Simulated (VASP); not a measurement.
Here is a VASP 6.6.1 calculation.

INCAR

```
SYSTEM = ZnSn6O16
  PREC = Accurate
  ENCUT = 520
  EDIFF = 1E-6
  ISMEAR = -1
  SIGMA = 0.01
  LREAL = .FALSE.
  LASPH = .TRUE.
  NELM = 120
  ALGO = Normal
  ISIF = 2
  LWAVE = .FALSE.
  LCHARG = .FALSE.
  GGA = PE
  NBANDS = 113
  NELECT = 196.0
  GGA_COMPAT = .FALSE.
```

File KPOINTS:

```
Automatic mesh
0
Gamma
  1 1 1
  0.25 0.25 0.25
```

The input POSCAR:

```
ZnSn6O16
1.0
    4.8274600300      4.8274600300      0.0000000000
   -4.8274600300      4.8274600300      0.0000000000
    0.0000000000      0.0000000000      6.4759066800
Sn Zn O
6 1 16
Direct
    0.0395812702      0.4997518333      0.2502769234
    0.4856963052      0.0005101026      0.2434037545
   -0.0031920513      0.0061838938     -0.0024601960
   -0.0096248337      0.4996487770      0.7490226836
    0.5044580348     -0.0014616382      0.7432460407
   -0.0054131986     -0.0068787726      0.4959968015
    0.5608994136      0.4974650199      0.1320967151
    0.0047968289      0.8082733934      0.2412114747
    0.4602612940      0.2828580644      0.2699473736
    0.0052667448      0.1906039603      0.2523262117
    0.4430242792      0.7179591293      0.2369447362
    0.2921993121      0.0147260670     -0.0161067794
    0.8194358887      0.4942079241      0.0194065490
    0.1931342765      0.4914702525     -0.0160884035
    0.6992547797      0.0074472911      0.0098664177
   -0.0132931189      0.8091870209      0.7530917663
    0.5239739913      0.2844358092      0.7424234532
   -0.0171425552      0.1902526369      0.7419747130
    0.5230130305      0.7141373473      0.7787312649
    0.2926816569     -0.0113743044      0.5047568104
    0.8256177110      0.5056156830      0.4844835102
    0.1951313929      0.5083845303      0.5147693079
    0.6974842835     -0.0152163870      0.4820609923
```

Potentials or basis: VASP PAW PBE potentials, release 64 (Sn_d, Zn, O).

Command:

```bash
$ cat potpaw_PBE.64/Sn_d/POTCAR potpaw_PBE.64/Zn/POTCAR potpaw_PBE.64/O/POTCAR > POTCAR
$ mpirun -np 1 vasp_std > vasp.out
```

(1) Predict the largest force.

## Answers

(1) 0.971 eV/Å.

Caveat: the cell carries a net charge on a neutralising background, which shifts energy and pressure.

Cost: the PBE single point behind this (23 atoms in its input) needed 5.3 min of wall time on one MPI rank of Intel Xeon Platinum 8559C (Emerald Rapids). The host was shared with other jobs, which can slow a run.
